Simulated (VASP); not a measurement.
# AgCl (P6_3/mmc) in VASP: notebook, part 4 of 4

VASP 6.6.1.

## (7) Single point, r2SCAN

POSCAR

```
AgCl
1.0
    4.0048622527      0.0000000000      0.0000000000
   -2.0024311263      3.4683124495      0.0000000000
    0.0000000000      0.0000000000      6.2010356586
Ag Cl
2 2
Direct
    0.0000000000      0.0000000000      0.0000000000
    0.0000000000      0.0000000000      0.5000000000
    0.3333333333      0.6666666667      0.2500000000
    0.6666666667      0.3333333333      0.7500000000
```

INCAR.step1

```
  PREC = Accurate
  ENCUT = 550
  ISMEAR = 0
  SIGMA = 0.01
  LREAL = False
  LASPH = True
  NELM = 120
  NBANDS = 26
  GGA = PE
  ALGO = Normal
  EDIFF = 1E-5
  LWAVE = True
  LCHARG = False
  GGA_COMPAT = False
```

INCAR.step2

```
  PREC = Accurate
  ENCUT = 550
  EDIFF = 1E-6
  ISMEAR = 0
  SIGMA = 0.01
  LREAL = False
  LASPH = True
  NELM = 120
  ALGO = Normal
  ISIF = 2
  LWAVE = False
  LCHARG = False
  METAGGA = R2SCAN
  LMIXTAU = True
  NBANDS = 26
  ISTART = 1
  GGA_COMPAT = False
```

KPOINTS

```
Automatic mesh
0
Gamma
  6 6 2
```

Potentials or basis: VASP PAW PBE potentials, release 64 (Ag, Cl).

The run is started by

```console
> cat potpaw_PBE.64/Ag/POTCAR potpaw_PBE.64/Cl/POTCAR > POTCAR
> cp INCAR.step1 INCAR
> mpirun -np 1 vasp_std > vasp.out
> cp INCAR.step2 INCAR
> mpirun -np 1 vasp_std > vasp.out
```

OUTCAR:

```text
PREC = Accurate
   ENCUT = 550
   EDIFF = 1E-6
   ISMEAR = 0
   LREAL = False
   LASPH = True
   NELM = 120
   ISIF = 2
   METAGGA = R2SCAN
   ISTART = 1

 ion  position               nearest neighbor table
   1  0.000  0.000  0.000-   3 2.78   4 2.78   3 2.78   4 2.78   4 2.78   3 2.78   2 3.10   2 3.10

   2  0.000  0.000  0.500-   3 2.78   4 2.78   3 2.78   4 2.78   4 2.78   3 2.78   1 3.10   1 3.10

   3  0.333  0.667  0.250-   1 2.78   2 2.78   1 2.78   2 2.78   1 2.78   2 2.78
   4  0.667  0.333  0.750-   1 2.78   2 2.78   1 2.78   2 2.78   1 2.78   2 2.78

  LATTYP: Found a hexagonal cell.
 ALAT       =     4.0048622527
 C/A-ratio  =     1.5483767649

  Lattice vectors:

 A1 = (   4.0048622527,   0.0000000000,   0.0000000000)
 A2 = (  -2.0024311263,   3.4683124495,   0.0000000000)
 A3 = (   0.0000000000,   0.0000000000,   6.2010356586)

Analysis of symmetry for initial positions (statically):
=====================================================================
 Subroutine PRICEL returns:
 Original cell was already a primitive cell.

 Routine SETGRP: Setting up the symmetry group for a
 hexagonal supercell.

 Subroutine GETGRP returns: Found 24 space group operations
 (whereof 12 operations were pure point group operations)
 out of a pool of 24 trial point group operations.

The static configuration has the point symmetry D_3d.
 The point group associated with its full space group is D_6h.

Analysis of symmetry for dynamics (positions and initial velocities):
=====================================================================
 Subroutine PRICEL returns:
 Original cell was already a primitive cell.

 Routine SETGRP: Setting up the symmetry group for a
 hexagonal supercell.

 Subroutine GETGRP returns: Found 24 space group operations
 (whereof 12 operations were pure point group operations)
[... 112 lines left out ...]
   EFERMI_NEDOS =   21; number of points for ismear=-14 and -15
   IALGO  =     38    algorithm
   IMIX   =      4    mixing-type and parameters
     AMIX     =   0.40;   BMIX     =  1.00
     AMIX_MAG =   1.60;   BMIX_MAG =  1.00
  volume/ion in A,a.u.               =      21.53       145.31
  Fermi-wavevector in a.u.,A,eV,Ry     =   1.224012  2.313047 20.384320  1.498205
  Thomas-Fermi vector in A             =   2.359102
   LORBIT       =      0    0 simple, 1 ext, 2 COOP (PROOUT), +10 PAW based schemes
   METAGGA = R2SCAN    functional components
   LHFCALC =     F    Hartree Fock is set to
   AEXX    =    0.0000 exact exchange contribution
   IVDW    =     0    specifies the selected vdW correction
   LEPSILON=     F    determine dielectric tensor
   LRPA    =     F    only Hartree local field effects (RPA)
 non-spin polarized calculation
 Gauss-broadening in eV      SIGMA  =   0.01
  energy-cutoff  :      550.00
  volume of cell :       86.13
 maximum number of plane-waves:      2544
 NGX is ok and might be reduce to    32
   NGX = 15   NGY = 15   NGZ = 23

 number of electron      35.9999999 magnetization

 Free energy of the ion-electron system (eV)
  ---------------------------------------------------
  ext. energy  EPLUGINS =         0.00000000
  ---------------------------------------------------
  free energy    TOTEN  =       -57.26047823 eV

  energy without entropy =      -57.26047823  energy(sigma->0) =      -57.26047823

 E-fermi :   3.3941     XC(G=0): -10.4246

 val. band max:        3.3044305778   @ k =   0.0000   0.0000   0.0000
 cond. band min:       4.7348438878   @ k =   0.0000   0.0000   0.0000
 fundamental gap:      1.4304133100
 Fermi energy:         3.3941102180

 k-point     1 :       0.0000    0.0000    0.0000
  band No.  band energies     occupation
      1     -12.3273      2.00000
      2     -11.8520      2.00000
      3      -1.7592      2.00000
      4      -1.0070      2.00000
      5      -1.0070      2.00000
      6       0.1659      2.00000
[... 395 lines left out ...]
     25      13.3291      0.00000
     26      13.3291      0.00000

------------------------ aborting loop because EDIFF is reached ----------------------------------------

  FORCE on cell =-STRESS in cart. coord.  units (eV):
  Direction    XX          YY          ZZ          XY          YZ          ZX
  --------------------------------------------------------------------------------------
  -------------------------------------------------------------------------------------
  Total       -0.0280895     -0.0280895     -0.0557512     -0.0000000      0.0000000      0.0000000
  in kB       -0.5224983     -0.5224983     -1.0370377     -0.0000000      0.0000000      0.0000000
  external PRESSURE =      -0.6940114 kB  Pullay stress =       0.0000000 kB

 VOLUME and BASIS-vectors are now :
 -----------------------------------------------------------------------------
  energy-cutoff  :      550.00
  volume of cell :       86.13
      direct lattice vectors                 reciprocal lattice vectors
     4.004862253  0.000000000  0.000000000     0.249696478  0.144162329  0.000000000
    -2.002431126  3.468312449  0.000000000     0.000000000  0.288324658  0.000000000
     0.000000000  0.000000000  6.201035659     0.000000000  0.000000000  0.161263385

 POSITION                                       TOTAL-FORCE (eV/Angst)
 -----------------------------------------------------------------------------------
      0.00000      0.00000      0.00000        -0.000000     -0.000000     -0.000000
      0.00000      0.00000      3.10052        -0.000000     -0.000000     -0.000000
     -0.00000      2.31221      1.55026         0.000000     -0.000000      0.000000
      2.00243      1.15610      4.65078        -0.000000      0.000000      0.000000
 -----------------------------------------------------------------------------------
    total drift:                                0.000000     -0.000000      0.000000

  FREE ENERGIE OF THE ION-ELECTRON SYSTEM (eV)
  ---------------------------------------------------
  free  energy   TOTEN  =       -57.2604782267 eV

  energy  without entropy=      -57.2604782267  energy(sigma->0) =      -57.26047823
```

OSZICAR.step1:

```text
N       E                     dE             d eps       ncg     rms          rms(c)
DAV:   1     0.243864652607E+03    0.24386E+03   -0.17948E+04   736   0.132E+03
DAV:   2     0.233897548357E+01   -0.24153E+03   -0.22964E+03   822   0.286E+02
DAV:   3    -0.110245773714E+02   -0.13364E+02   -0.13262E+02   856   0.681E+01
DAV:   4    -0.111833667837E+02   -0.15879E+00   -0.15864E+00   804   0.803E+00
DAV:   5    -0.111858230156E+02   -0.24562E-02   -0.24561E-02   818   0.103E+00    0.878E+00
DAV:   6    -0.107858515467E+02    0.39997E+00   -0.71878E-01   786   0.881E+00    0.594E+00
DAV:   7    -0.107850698085E+02    0.78174E-03   -0.32116E-01   754   0.309E+00    0.250E+00
DAV:   8    -0.107812073506E+02    0.38625E-02   -0.15704E-02   790   0.107E+00    0.458E-01
DAV:   9    -0.107813782931E+02   -0.17094E-03   -0.35476E-03   802   0.539E-01    0.580E-02
DAV:  10    -0.107814714959E+02   -0.93203E-04   -0.15662E-04   804   0.931E-02    0.373E-02
DAV:  11    -0.107815274413E+02   -0.55945E-04   -0.61167E-05   732   0.546E-02    0.151E-02
DAV:  12    -0.107815267081E+02    0.73320E-06   -0.46251E-06   516   0.265E-02
   1 F= -.10781527E+02 E0= -.10781527E+02  d E =-.409704E-16
```

Wall time 1.7 min (1 thread of Intel Xeon Platinum 8259CL at 2.50GHz (Skylake/Cascade Lake), shared host); peak memory 0.23 GiB.

What came out:

```yaml
Free_energy: -57.2605 eV
Pressure: -0.1 GPa
Band_gap_on_the_k_mesh: 1.43 eV
```

Caveat: the k points lie up to 0.51 Å⁻¹ apart; the PAW data sets were made with another functional, which shifts forces and pressure a little.

## (8) The runs side by side

| level | k mesh | cutoff (eV) | gap on the mesh (eV) | pressure (GPa) |
| --- | --- | --- | --- | --- |
| r2SCAN | 3 × 3 × 2 | 550 | 1.43 | 0.1 |
| PBE | 6 × 6 × 2 | 500 | 0.91 | 1.5 |
| PBEsol | 6 × 6 × 2 | 500 | 0.74 | -2.7 |
| PBE | 6 × 6 × 4 | 500 | 0.91 | 1.5 |
| r2SCAN | 6 × 6 × 2 | 550 | 1.43 | -0.1 |

Alike in all rows: task single point; potentials or basis VASP PAW PBE potentials, release 64 (Ag, Cl); no spin polarisation; cell as given; smearing gaussian 0.01 eV.

Caveats: some runs use coarse meshes; the PAW data sets were made with another functional, which shifts forces and pressure a little (at least some runs); semilocal functionals underestimate gaps, and a narrow one can read as zero (at least some runs).

Total energies depend on the potentials used, so only differences within one code and one set of settings carry meaning.
